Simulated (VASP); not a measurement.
# ZrAs2S2 (an interface model) in VASP: relaxation of the atoms with PBE+D3(BJ)

Aim: the relaxation of the atoms of ZrAs2S2 (an interface model) with PBE+D3(BJ).

Program: VASP 6.6.1. These are calculated values, not measurements. Logs are shortened: lines on timing, memory, paths and dates and some standing lists are left out, and cuts for length are marked.

## (1) The cell of the first run

The cell holds layers of an interface, 5 atoms: a = 3.571 Å, b = 3.571 Å, c = 22.500 Å, α = 90.00°, β = 90.00°, γ = 120.00°.

## (2) Relaxation of the atoms, PBE+D3(BJ)

The input, INCAR:

```
ALGO = Normal ; DIPOL = 0.5 0.5 0.493
EDIFF = 1E-7 ; EDIFFG = -0.006
ENCUT = 450 ; GGA = PE
GGA_COMPAT = False ; IBRION = 2
IDIPOL = 3 ; ISIF = 2
ISMEAR = 0 ; IVDW = 12
LASPH = True ; LCHARG = False
LDIPOL = True ; LREAL = False
LWAVE = False ; NELM = 120
NELMDL = -8 ; NELMIN = 4
NSW = 90 ; PREC = Accurate
SIGMA = 0.04
```

The input, KPOINTS:

```
k-points
0
Gamma
  12 12 1
```

The input, POSCAR:

```
ZrAs2S2
1.0
    3.5708954754      0.0000000000      0.0000000000
   -1.7854477377      3.0924861649      0.0000000000
    0.0000000000      0.0000000000     22.5000000000
S Zr As
2 1 2
Selective dynamics
Direct
    0.3333330000      0.6666670000      0.3333333333  F F T
    0.6666670000      0.3333330000      0.4622222222  T T T
    0.0000000000      0.0000000000      0.3977777778  T T T
    0.3333330000      0.6666670000      0.6044444444  F F T
    0.0000000000      0.0000000000      0.6666666667  T T T
```

Potentials or basis: VASP PAW PBE potentials, release 64 (S, Zr_sv, As).

The run is started by

```bash
cat potpaw_PBE.64/S/POTCAR potpaw_PBE.64/Zr_sv/POTCAR potpaw_PBE.64/As/POTCAR > POTCAR
mpirun -np 1 vasp_std > vasp.out
```

OUTCAR:

```text
EDIFF = 1E-7
   EDIFFG = -0.006
   ENCUT = 450
   GGA = PE
   IBRION = 2
   ISIF = 2
   ISMEAR = 0
   IVDW = 12
   LASPH = True
   LREAL = False
   NELM = 120
   NELMDL = -8
   NELMIN = 4
   NSW = 90
   PREC = Accurate
 IVDW          = 12

 ion  position               nearest neighbor table
   1  0.333  0.667  0.333-   3 2.52   3 2.52   3 2.52
   2  0.667  0.333  0.462-   3 2.52   3 2.52   3 2.52
   3  0.000  0.000  0.398-   2 2.52   1 2.52   2 2.52   1 2.52   2 2.52   1 2.52
   4  0.333  0.667  0.604-   5 2.49   5 2.49   5 2.49
   5  0.000  0.000  0.667-   4 2.49   4 2.49   4 2.49

  LATTYP: Found a hexagonal cell.
 ALAT       =     3.5708954754
 C/A-ratio  =     6.3009405218

  Lattice vectors:

 A1 = (   3.5708954754,   0.0000000000,   0.0000000000)
 A2 = (  -1.7854477377,   3.0924861649,   0.0000000000)
 A3 = (   0.0000000000,   0.0000000000,  22.5000000000)

Analysis of symmetry for initial positions (statically):
=====================================================================
 Subroutine PRICEL returns:
 Original cell was already a primitive cell.

 Routine SETGRP: Setting up the symmetry group for a
 hexagonal supercell.

 Subroutine GETGRP returns: Found  6 space group operations
 (whereof  6 operations were pure point group operations)
 out of a pool of 24 trial point group operations.

The static configuration has the point symmetry C_3v.

Analysis of symmetry for dynamics (positions and initial velocities):
=====================================================================
 Subroutine PRICEL returns:
 Original cell was already a primitive cell.

 Routine SETGRP: Setting up the symmetry group for a
 hexagonal supercell.

 Subroutine GETGRP returns: Found  6 space group operations
 (whereof  6 operations were pure point group operations)
 out of a pool of 24 trial point group operations.

The dynamic configuration has the point symmetry C_3v.

Analysis of constrained symmetry for selective dynamics:
=====================================================================
 Subroutine PRICEL returns:
 Original cell was already a primitive cell.

 Routine SETGRP: Setting up the symmetry group for a
 hexagonal supercell.

 Subroutine GETGRP returns: Found  6 space group operations
 (whereof  6 operations were pure point group operations)
 out of a pool of 24 trial point group operations.

The constrained configuration has the point symmetry C_3v.

 Subroutine INISYM returns: Found  6 space group operations
 (whereof  6 operations are pure point group operations),
 and found     1 'primitive' translations

----------------------------------------------------------------------------------------

                                     Primitive cell

  volume of cell :     248.4663

  direct lattice vectors                    reciprocal lattice vectors
     3.570895475  0.000000000  0.000000000     0.280041801  0.161682211  0.000000000
    -1.785447738  3.092486165  0.000000000     0.000000000  0.323364422  0.000000000
     0.000000000  0.000000000 22.500000000     0.000000000  0.000000000  0.044444444

  length of vectors
     3.570895475  3.570895449 22.500000000     0.323364419  0.323364422  0.044444444

  position of ions in fractional coordinates (direct lattice)
     0.333333000  0.666667000  0.333333333
     0.666667000  0.333333000  0.462222222
     0.000000000  0.000000000  0.397777778
     0.333333000  0.666667000  0.604444444
     0.000000000  0.000000000  0.666666667

  ion indices of the primitive-cell ions
   primitive index   ion index
                 1           1
                 2           2
                 3           3
                 4           4
                 5           5

----------------------------------------------------------------------------------------

 KPOINTS: k-points

Automatic generation of k-mesh.
 Grid dimensions read from file:
 generate k-points for:   12   12    1

 Generating k-lattice:

  Cartesian coordinates                     Fractional coordinates (reciprocal lattice)
     0.023336817  0.013473518  0.000000000     0.083333333  0.000000000  0.000000000
     0.000000000  0.026947035  0.000000000     0.000000000  0.083333333  0.000000000
     0.000000000  0.000000000  0.044444444     0.000000000  0.000000000  1.000000000

  Length of vectors
     0.026947035  0.026947035  0.044444444

  Shift w.r.t. Gamma in fractional coordinates (k-lattice)
     0.000000000  0.000000000  0.000000000

 Subroutine IBZKPT returns following result:
 ===========================================

 Found     19 irreducible k-points:

 Following reciprocal coordinates:
            Coordinates               Weight
  0.000000  0.000000  0.000000      1.000000
  0.083333 -0.000000  0.000000      6.000000
  0.166667  0.000000  0.000000      6.000000
  0.250000  0.000000  0.000000      6.000000
  0.333333  0.000000  0.000000      6.000000
  0.416667  0.000000  0.000000      6.000000
[... 11 lines left out ...]
  0.333333  0.250000  0.000000     12.000000
  0.333333  0.333333  0.000000      2.000000
   k-points           NKPTS =     19   k-points in BZ     NKDIM =     19   number of bands    NBANDS=     21
   number of dos      NEDOS =    301   number of ions     NIONS =      5
   total plane-waves  NPLWV = 125440
   dimension x,y,z NGX =    28 NGY =   28 NGZ =  160
   dimension x,y,z NGXF=    56 NGYF=   56 NGZF=  320
   ions per type =               2   1   2
   NGX,Y,Z   is equivalent  to a cutoff of  13.04, 13.04, 11.82 a.u.
   NGXF,Y,Z  is equivalent  to a cutoff of  26.07, 26.07, 23.64 a.u.
 SYSTEM =  unknown system
   PREC   = accura    normal or accurate (medium, high low for compatibility)
   ISTART =      0    job   : 0-new  1-cont  2-samecut
   ICHARG =      2    charge: 1-file 2-atom 10-const
   ISPIN  =      1    spin polarized calculation?
   LNONCOLLINEAR =      F non collinear calculations
   LSORBIT =      F    spin-orbit coupling
   LASPH  =      T    aspherical Exc in radial PAW
   ENCUT  =  450.0 eV  33.07 Ry    5.75 a.u.   6.18  6.18 38.92*2*pi/ulx,y,z
   NELM   =    120;   NELMIN=  4; NELMDL= -8     # of ELM steps
   EDIFF  = 0.1E-06   stopping-criterion for ELM
   LREAL  =      F    real-space projection
   EDIFFG = -.6E-02   stopping-criterion for IOM
   NSW    =     90    number of steps for IOM
   IBRION =      2    ionic relax: 0-MD 1-quasi-New 2-CG
   NFREE  =      1    steps in history (QN), initial steepest desc. (CG)
   ISIF   =      2    stress and relaxation
   ISYM   =      2    0-nonsym 1-usesym 2-fastsym
   POTIM  = 0.5000    time-step for ionic-motion
   TEBEG  =    0.0;   TEEND  =   0.0 temperature during run
   PSTRESS=    0.0 pullay stress
   NELECT =      34.0000    total number of electrons
   NUPDOWN=      -1.0000    fix difference up-down
   EMIN   =  10.00;   EMAX   =-10.00  energy-range for DOS
   EFERMI =   0.00;   METHOD = LEGACY
   ISMEAR =     0;   SIGMA  =   0.04  broadening in eV -4-tet -1-fermi 0-gaus
   EFERMI_NEDOS =   21; number of points for ismear=-14 and -15
   IALGO  =     38    algorithm
   IMIX   =      4    mixing-type and parameters
     AMIX     =   0.40;   BMIX     =  1.00
     AMIX_MAG =   1.60;   BMIX_MAG =  1.00
  volume/ion in A,a.u.               =      49.69       335.35
  Fermi-wavevector in a.u.,A,eV,Ry     =   0.843617  1.594205  9.683126  0.711690
  Thomas-Fermi vector in A             =   1.958513
   LORBIT       =      0    0 simple, 1 ext, 2 COOP (PROOUT), +10 PAW based schemes
   GGA     = PE    functional components
   LHFCALC =     F    Hartree Fock is set to
   AEXX    =    0.0000 exact exchange contribution
   IVDW    =    12    specifies the selected vdW correction
   LEPSILON=     F    determine dielectric tensor
   LRPA    =     F    only Hartree local field effects (RPA)
 conjugate gradient relaxation of ions
 non-spin polarized calculation
 Gauss-broadening in eV      SIGMA  =   0.04
  energy-cutoff  :      450.00
  volume of cell :      248.47
 maximum number of plane-waves:      5412
 NGX is ok and might be reduce to    28
   NGX = 13   NGY = 13   NGZ = 77

 dipolmoment           0.000000      0.000000      0.000022 electrons x Angstroem

--------------------------------------- Ionic step        1  -------------------------------------------

 number of electron      34.0000000 magnetization

 Free energy of the ion-electron system (eV)
  ---------------------------------------------------
  ext. energy  EPLUGINS =         0.00000000
  ---------------------------------------------------
  free energy    TOTEN  =       -30.66013394 eV

  energy without entropy =      -30.66012252  energy(sigma->0) =      -30.66012823

------------------------ aborting loop because EDIFF is reached ----------------------------------------

 Edisp (eV)   -1.46073

 E8    (eV) :    -0.6401
[... 114 lines left out ...]
  FREE ENERGIE OF THE ION-ELECTRON SYSTEM (eV)
  ---------------------------------------------------
  free  energy   TOTEN  =       -32.1519309616 eV

  energy  without entropy=      -32.1515323701  energy(sigma->0) =      -32.15173167

 vacuum level on the upper side and lower side of the slab       (xc-potential included)        -0.299        -0.012

[... ionic steps 4 to 14 ...]

--------------------------------------- Ionic step       15  -------------------------------------------

 number of electron      34.0000001 magnetization

------------------------ aborting loop because EDIFF is reached ----------------------------------------
[... 81 lines left out ...]
--------------------------------------- Ionic step       17  -------------------------------------------

 number of electron      34.0000000 magnetization

 dipolmoment           0.000000      0.000000     -0.015625 electrons x Angstroem

 Free energy of the ion-electron system (eV)
  ---------------------------------------------------
  ext. energy  EPLUGINS =         0.00000000
  ---------------------------------------------------
  free energy    TOTEN  =       -30.65106623 eV

  energy without entropy =      -30.65078245  energy(sigma->0) =      -30.65092434

 E-fermi :  -0.7151     XC(G=0):  -4.8275

 val. band max:       -0.7518663813   @ k =   0.0000   0.0000   0.0000
 cond. band min:      -0.6720416188   @ k =   0.5000   0.0000   0.0000
 fundamental gap:      0.0798247625
 Fermi energy:        -0.7150536511

 k-point     1 :       0.0000    0.0000    0.0000
  band No.  band energies     occupation
      1     -50.2696      2.00000
      2     -28.3620      2.00000
      3     -28.1770      2.00000
      4     -28.1770      2.00000
      5     -14.5044      2.00000
      6     -14.1344      2.00000
[... 445 lines left out ...]
     20       1.6110      0.00000
     21       1.8627      0.00000

------------------------ aborting loop because EDIFF is reached ----------------------------------------

 vacuum level on the upper side and lower side of the slab       (xc-potential included)        -0.131         0.118

 Edisp (eV)   -1.52601

 E8    (eV) :    -0.6701

  FORCE on cell =-STRESS in cart. coord.  units (eV):
  Direction    XX          YY          ZZ          XY          YZ          ZX
  --------------------------------------------------------------------------------------
  -------------------------------------------------------------------------------------
  Total       1.29598     1.29598    -0.04595     0.00000     0.00000     0.00000
  in kB       8.35684     8.35684    -0.29627     0.00000     0.00000     0.00000
  external pressure =        5.47 kB  Pullay stress =        0.00 kB
[... 20 lines left out ...]
  FREE ENERGIE OF THE ION-ELECTRON SYSTEM (eV)
  ---------------------------------------------------
  free  energy   TOTEN  =       -32.1770763284 eV

  energy  without entropy=      -32.1767925449  energy(sigma->0) =      -32.17693444

 reached required accuracy - stopping structural energy minimisation

 vacuum level on the upper side and lower side of the slab         4.535         4.791
```

Wall time 34 min (1 thread of Intel Xeon 8259CL, shared host); peak memory 0.43 GiB.

What came out:

* Free energy: -32.1771 eV
* Energy gained by relaxing: 11.2 meV/atom
* Ionic steps: 17
* Band gap on the k mesh: 0.08 eV (least direct gap 0.94 eV)
* Dispersion energy per atom: -0.305 eV

The path:
```csv
step,energy change (eV),largest force on free atoms (eV/Å),pressure (GPa)
1,0.0000,0.6633,1.24
2,-0.0259,0.2827,0.71
3,-0.0311,0.1135,0.33
4,-0.0311,0.1114,0.35
5,-0.0318,0.0687,0.38
6,-0.0320,0.1308,0.41
7,-0.0325,0.1278,0.41
8,-0.0339,0.1191,0.40
9,-0.0367,0.1014,0.39
10,-0.0419,0.0704,0.37
11,-0.0499,0.0820,0.34
12,-0.0527,0.1879,0.31
13,-0.0542,0.1270,0.31
14,-0.0556,0.0697,0.42
15,-0.0561,0.0382,0.52
16,-0.0562,0.0156,0.54
17,-0.0562,0.0039,0.55
```

Final structure:
```xyz
5
Lattice="3.5709 0.0000 0.0000 -1.7854 3.0925 0.0000 0.0000 0.0000 22.5000" Properties=species:S:1:pos:R:3 pbc="T T T"
S     0.0000    2.0617    7.6063
S     1.7855    1.0308   10.6050
Zr    0.0000    0.0000    9.1000
As    0.0000    2.0617   13.3693
As    0.0000    0.0000   14.7694
```
